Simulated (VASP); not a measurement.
# CsPbBr3 (P1) in VASP: single point with HSE06

Aim: the single point of CsPbBr3 with HSE06.

Program: VASP 6.6.1. These are calculated values, not measurements. Logs are shortened: lines on timing, memory, paths and dates and some standing lists are left out, and cuts for length are marked.

## Step 1: The cell of the first run

The typed cell holds 40 atoms: a = 11.602 Å, b = 11.602 Å, c = 11.602 Å, α = 90.00°, β = 90.00°, γ = 90.00°.

## Step 2: Single point, HSE06

File POSCAR:

```
CsPbBr3
1.0
   11.6016130000      0.0000000000      0.0000000000
    0.0000000000     11.6016130000      0.0000000000
    0.0000000000      0.0000000000     11.6016130000
Cs Pb Br
8 8 24
Direct
    0.0207600000      0.9644530000      0.0002750000
    0.9787640000      0.0358520000      0.4998200000
    0.0349480000      0.4791700000      0.9997670000
    0.9643020000      0.5212890000      0.5001060000
    0.5346960000      0.9795220000      0.9999330000
    0.4647570000      0.0206770000      0.5002250000
    0.5206760000      0.4654870000      0.0000430000
    0.4794320000      0.5344530000      0.4997650000
    0.2498770000      0.2499900000      0.2498060000
    0.2499250000      0.2500680000      0.7500880000
    0.2500440000      0.7499790000      0.2500550000
    0.2500240000      0.7500220000      0.7499120000
    0.7498130000      0.2502680000      0.2500500000
    0.7497920000      0.2502860000      0.7499930000
    0.7501130000      0.7503280000      0.2501420000
    0.7501240000      0.7503830000      0.7498910000
    0.2067510000      0.2170580000      0.0000190000
    0.2920280000      0.2823420000      0.4997710000
    0.2826600000      0.7910180000      0.9998530000
    0.2175260000      0.7091030000      0.5000810000
    0.7824540000      0.2928860000      0.9997920000
    0.7166380000      0.2076060000      0.5000320000
    0.7088130000      0.7173590000      0.0001050000
    0.7925760000      0.7829330000      0.4998470000
    0.9997330000      0.2929850000      0.2890310000
    0.9998410000      0.2930070000      0.7114610000
    0.0002160000      0.7065750000      0.2118040000
    0.0000600000      0.7065760000      0.7878500000
    0.4999890000      0.2073710000      0.2108090000
    0.4998690000      0.2071010000      0.7887720000
    0.4999430000      0.7934820000      0.2883250000
    0.5000140000      0.7935530000      0.7122730000
    0.2070370000      0.9999980000      0.2878760000
    0.2068480000      0.0001500000      0.7116340000
    0.2930100000      0.4999410000      0.2123210000
    0.2932350000      0.4998710000      0.7881850000
    0.7932010000      0.0002760000      0.2116780000
    0.7935390000      0.0002350000      0.7887580000
    0.7072340000      0.5003160000      0.2885410000
    0.7070160000      0.5004990000      0.7112460000
```

File INCAR.step1:

```
SYSTEM = CsPbBr3
PREC = Accurate ; ENCUT = 520
EDIFF = 1E-5 ; ISMEAR = -1
SIGMA = 0.05 ; LREAL = Auto
LASPH = .TRUE. ; NELM = 60
ALGO = Normal ; ISIF = 2
LWAVE = .TRUE. ; LCHARG = .FALSE.
GGA = PE ; NBANDS = 202
LUSENCCL = .FALSE.
```

File INCAR.step2:

```
SYSTEM = CsPbBr3
PREC = Accurate ; ENCUT = 520
EDIFF = 1E-6 ; ISMEAR = -1
SIGMA = 0.05 ; LREAL = Auto
LASPH = .TRUE. ; NELM = 60
ALGO = Normal ; ISIF = 2
LWAVE = .FALSE. ; LCHARG = .FALSE.
GGA = PE ; LHFCALC = .TRUE.
HFSCREEN = 0.2079 ; PRECFOCK = Fast
ISTART = 1 ; NBANDS = 202
LUSENCCL = .FALSE.
```

File KPOINTS:

```
Automatic mesh
0
G
  1 1 1
  0 0 0
```

Potentials or basis: VASP PAW PBE potentials, release 64 (Cs_sv, Pb_d, Br).

The run is started by

```sh
$ cat potpaw_PBE.64/Cs_sv/POTCAR potpaw_PBE.64/Pb_d/POTCAR potpaw_PBE.64/Br/POTCAR > POTCAR
$ cp INCAR.step1 INCAR
$ mpirun -np 1 vasp_gam > vasp.out
$ cp INCAR.step2 INCAR
$ mpirun -np 1 vasp_gam > vasp.out
```

OUTCAR:

```text
SYSTEM = CsPbBr3
   PREC = Accurate
   ENCUT = 520
   EDIFF = 1E-6
   ISMEAR = -1
   LREAL = Auto
   LASPH = .TRUE.
   NELM = 60
   ISIF = 2
   GGA = PE
   LHFCALC = .TRUE.
   HFSCREEN = 0.2079
   PRECFOCK = Fast
   ISTART = 1

 ion  position               nearest neighbor table
   1  0.021  0.964  0.000-
   2  0.979  0.036  0.500-
   3  0.035  0.479  1.000-
   4  0.964  0.521  0.500-
   5  0.535  0.980  1.000-
   6  0.465  0.021  0.500-
   7  0.521  0.465  0.000-
   8  0.479  0.534  0.500-
   9  0.250  0.250  0.250-  18 2.96  17 2.97  35 2.97  33 2.98  29 2.98  25 2.98
  10  0.250  0.250  0.750-  17 2.97  18 2.97  36 2.97  34 2.98  30 2.98  26 2.98
  11  0.250  0.750  0.250-  20 2.96  19 2.97  27 2.98  35 2.98  33 2.98  31 2.98
  12  0.250  0.750  0.750-  20 2.96  19 2.96  32 2.98  28 2.98  34 2.98  36 2.98
  13  0.750  0.250  0.250-  22 2.97  21 2.97  29 2.98  25 2.98  39 2.98  37 2.98
  14  0.750  0.250  0.750-  21 2.96  22 2.97  30 2.98  26 2.98  40 2.98  38 2.98
  15  0.750  0.750  0.250-  24 2.96  23 2.96  37 2.98  39 2.98  31 2.98  27 2.98
  16  0.750  0.750  0.750-  24 2.97  23 2.97  40 2.98  38 2.98  28 2.98  32 2.98
  17  0.207  0.217  0.000-   9 2.97  10 2.97
[... 21 lines left out ...]
  39  0.707  0.500  0.289-  13 2.98  15 2.98
  40  0.707  0.500  0.711-  16 2.98  14 2.98

  LATTYP: Found a simple cubic cell.
 ALAT       =    11.6016130000

  Lattice vectors:

 A1 = (  11.6016130000,   0.0000000000,   0.0000000000)
 A2 = (   0.0000000000,  11.6016130000,   0.0000000000)
 A3 = (   0.0000000000,   0.0000000000,  11.6016130000)

Analysis of symmetry for initial positions (statically):
=====================================================================
 Subroutine PRICEL returns:
 Original cell was already a primitive cell.

 Routine SETGRP: Setting up the symmetry group for a
 simple cubic supercell.

 Subroutine GETGRP returns: Found  1 space group operations
 (whereof  1 operations were pure point group operations)
 out of a pool of 48 trial point group operations.

The static configuration has the point symmetry C_1 .

Analysis of symmetry for dynamics (positions and initial velocities):
=====================================================================
 Subroutine PRICEL returns:
 Original cell was already a primitive cell.

 Routine SETGRP: Setting up the symmetry group for a
 simple cubic supercell.

 Subroutine GETGRP returns: Found  1 space group operations
[... 167 lines left out ...]
   NUPDOWN=      -1.0000    fix difference up-down
   EMIN   =  10.00;   EMAX   =-10.00  energy-range for DOS
   EFERMI =   0.00;   METHOD = LEGACY
   ISMEAR =    -1;   SIGMA  =   0.05  broadening in eV -4-tet -1-fermi 0-gaus
   EFERMI_NEDOS =   21; number of points for ismear=-14 and -15
   IALGO  =     38    algorithm
   IMIX   =      1    mixing-type and parameters
     AMIX     =   0.40;   BMIX     =  1.00
     AMIX_MAG =   1.60;   BMIX_MAG =  1.00
  volume/ion in A,a.u.               =      39.04       263.45
  Fermi-wavevector in a.u.,A,eV,Ry     =   0.996332  1.882794 13.506192  0.992677
  Thomas-Fermi vector in A             =   2.128413
   LORBIT       =      0    0 simple, 1 ext, 2 COOP (PROOUT), +10 PAW based schemes
   GGA     = PE    functional components
   LHFCALC =     T    Hartree Fock is set to
   PRECFOCK=fast      Normal, Fast or Accurate (Low or Medium for compatibility)
   ENCUT4O =  -1.0   cutoff for four orbital integrals eV
   NKREDX  =     1    reduce k-point grid by
   NKREDY  =     1    reduce k-point grid by
   NKREDZ  =     1    reduce k-point grid by
   AEXX    =    0.2500 exact exchange contribution
   HFSCREEN=    0.2079 screening length (either q_TF or 0.3 A-1)
   HFSCREENC=   0.2079 screening length for correlation (either q_TF or 0.3 A-1)
   ENCUTFOCK=  -1.0 apply spherical cutoff to Coloumb kernel
   IVDW    =     0    specifies the selected vdW correction
   LEPSILON=     F    determine dielectric tensor
   LRPA    =     F    only Hartree local field effects (RPA)
 non-spin polarized calculation
  energy-cutoff  :      520.00
  volume of cell :     1561.55
 maximum number of plane-waves:     21058
 NGX is ok and might be reduce to    90
  NGX = 48; NGY = 48; NGZ = 48

 number of electron     352.0000020 magnetization

 Free energy of the ion-electron system (eV)
  ---------------------------------------------------
  ext. energy  EPLUGINS =         0.00000000
  ---------------------------------------------------
  free energy    TOTEN  =      -147.86696476 eV

  energy without entropy =     -147.86696476  energy(sigma->0) =     -147.86696476

 E-fermi :   1.7895     XC(G=0):  -6.5226

 val. band max:        0.5887455312   @ k =   0.0000   0.0000   0.0000
 cond. band min:       3.2480005095   @ k =   0.0000   0.0000   0.0000
 fundamental gap:      2.6592549783
 Fermi energy:         1.7895252724

 k-point     1 :       0.0000    0.0000    0.0000
  band No.  band energies     occupation
      1     -21.7448      2.00000
      2     -21.7417      2.00000
      3     -21.7395      2.00000
      4     -21.7377      2.00000
      5     -21.7367      2.00000
      6     -21.7350      2.00000
[... 180 lines left out ...]
    187       4.1386      0.00000
    188       4.1479      0.00000
 [bands above 188 left out]

------------------------ aborting loop because EDIFF is reached ----------------------------------------

  FORCE on cell =-STRESS in cart. coord.  units (eV):
  Direction    XX          YY          ZZ          XY          YZ          ZX
  --------------------------------------------------------------------------------------
  -------------------------------------------------------------------------------------
  Total       20.2515822     20.3102935     20.9255439     -0.9283197      0.0220064      0.0351517
  in kB       20.7785108     20.8387497     21.4700083     -0.9524737      0.0225790      0.0360663
  external PRESSURE =      21.0290896 kB  Pullay stress =       0.0000000 kB

 VOLUME and BASIS-vectors are now :
 -----------------------------------------------------------------------------
  energy-cutoff  :      520.00
  volume of cell :     1561.55
      direct lattice vectors                 reciprocal lattice vectors
    11.601613000  0.000000000  0.000000000     0.086194911  0.000000000  0.000000000
     0.000000000 11.601613000  0.000000000     0.000000000  0.086194911  0.000000000
     0.000000000  0.000000000 11.601613000     0.000000000  0.000000000  0.086194911

 POSITION                                       TOTAL-FORCE (eV/Angst)
 -----------------------------------------------------------------------------------
      0.24085     11.18921      0.00319        -0.012114      0.032779     -0.001543
     11.35524      0.41594      5.79872         0.025763     -0.041231      0.000664
      0.40545      5.55914     11.59891        -0.035842      0.019249      0.001359
     11.18746      6.04779      5.80204         0.049998     -0.017273     -0.000233
      6.20334     11.36404     11.60084        -0.033627      0.002166      0.000510
      5.39193      0.23989      5.80342         0.031692     -0.016488     -0.001331
[... 32 lines left out ...]
      8.20506      5.80447      3.34754        -0.175407     -0.007843      0.154991
      8.20253      5.80660      8.25160        -0.174079     -0.015023     -0.153034
 -----------------------------------------------------------------------------------
    total drift:                                0.003365     -0.003240      0.004985

  FREE ENERGIE OF THE ION-ELECTRON SYSTEM (eV)
  ---------------------------------------------------
  free  energy   TOTEN  =      -147.8669647612 eV

  energy  without entropy=     -147.8669647611  energy(sigma->0) =     -147.86696476
```

OSZICAR.step1:

```text
N       E                     dE             d eps       ncg     rms          rms(c)
DAV:   1     0.452030324063E+04    0.45203E+04   -0.16297E+05   404   0.168E+03
DAV:   2     0.743386548416E+03   -0.37769E+04   -0.36771E+04   484   0.399E+02
DAV:   3    -0.616824091874E+02   -0.80507E+03   -0.78774E+03   542   0.219E+02
DAV:   4    -0.127350785360E+03   -0.65668E+02   -0.64550E+02   552   0.654E+01
DAV:   5    -0.129015564700E+03   -0.16648E+01   -0.16619E+01   480   0.104E+01    0.110E+01
DAV:   6    -0.123822374381E+03    0.51932E+01   -0.95979E+00   536   0.106E+01    0.660E+00
DAV:   7    -0.123342606611E+03    0.47977E+00   -0.63380E+00   544   0.535E+00    0.302E+00
DAV:   8    -0.123432026235E+03   -0.89420E-01   -0.86026E-01   512   0.277E+00    0.885E-01
DAV:   9    -0.123432142390E+03   -0.11616E-03   -0.14445E-01   528   0.114E+00    0.338E-01
DAV:  10    -0.123435810833E+03   -0.36684E-02   -0.16362E-02   496   0.314E-01    0.174E-01
DAV:  11    -0.123437491421E+03   -0.16806E-02   -0.30976E-03   504   0.152E-01    0.492E-02
DAV:  12    -0.123437555362E+03   -0.63941E-04   -0.20208E-04   536   0.490E-02    0.284E-02
DAV:  13    -0.123437558032E+03   -0.26698E-05   -0.32644E-05   336   0.149E-02
   1 F= -.12343756E+03 E0= -.12343756E+03  d E =-.308076E-07
```

Wall time 6.9 min (1 × NVIDIA H100 80GB with 1 thread of Intel Xeon Platinum 8481C at 2.70GHz (Sapphire Rapids), shared host); peak memory 1.8 GiB.

Results:

```
Free energy            : -147.8670 eV
Pressure               : 2.1 GPa
Largest force          : 0.252 eV/Å
Band gap on the k mesh : 2.66 eV
```

Forces on the atoms (eV/Å):
```
Cs  -0.012  0.033 -0.002
Cs   0.026 -0.041  0.001
Cs  -0.036  0.019  0.001
Cs   0.050 -0.017  0.000
Cs  -0.034  0.002  0.001
Cs   0.032 -0.016 -0.001
Cs  -0.015  0.040  0.001
Cs   0.004 -0.029  0.001
Pb   0.003  0.000  0.008
Pb   0.001 -0.004 -0.005
Pb  -0.003  0.003 -0.003
Pb  -0.002  0.003  0.003
Pb   0.006 -0.005 -0.005
Pb   0.005 -0.003  0.002
Pb  -0.006  0.005 -0.006
Pb  -0.005  0.006  0.003
Br  -0.177 -0.164 -0.008
Br   0.175  0.161  0.011
Br   0.169  0.180  0.007
Br  -0.167 -0.189 -0.006
Br   0.162  0.176  0.009
Br  -0.171 -0.176 -0.007
Br  -0.176 -0.161 -0.007
Br   0.177  0.172  0.008
Br   0.012  0.175  0.155
Br   0.007  0.177 -0.155
Br  -0.018 -0.178 -0.149
Br  -0.012 -0.182  0.151
Br  -0.013 -0.172 -0.155
Br  -0.008 -0.174  0.153
Br   0.016  0.173  0.148
Br   0.010  0.177 -0.152
Br  -0.185 -0.005  0.154
Br  -0.177 -0.011 -0.153
Br   0.186  0.007 -0.154
Br   0.179  0.012  0.150
Br   0.178  0.010 -0.155
Br   0.172  0.018  0.152
Br  -0.175 -0.008  0.155
Br  -0.174 -0.015 -0.153
```

Levels at points of the mesh, in eV from the valence-band top:
```tsv
k point	band 173	band 174	band 175	band 176	band 177	band 178	band 179	band 180
(0.00, 0.00, 0.00)	-0.74	-0.71	-0.71	0.00	2.66	2.70	2.72	3.05
```

Caveat: the k points lie up to 0.54 Å⁻¹ apart; the PAW data sets were made with another functional, which shifts forces and pressure a little; spin-orbit coupling is left out, which moves the levels of the heavy elements. A k mesh can miss the band edges.
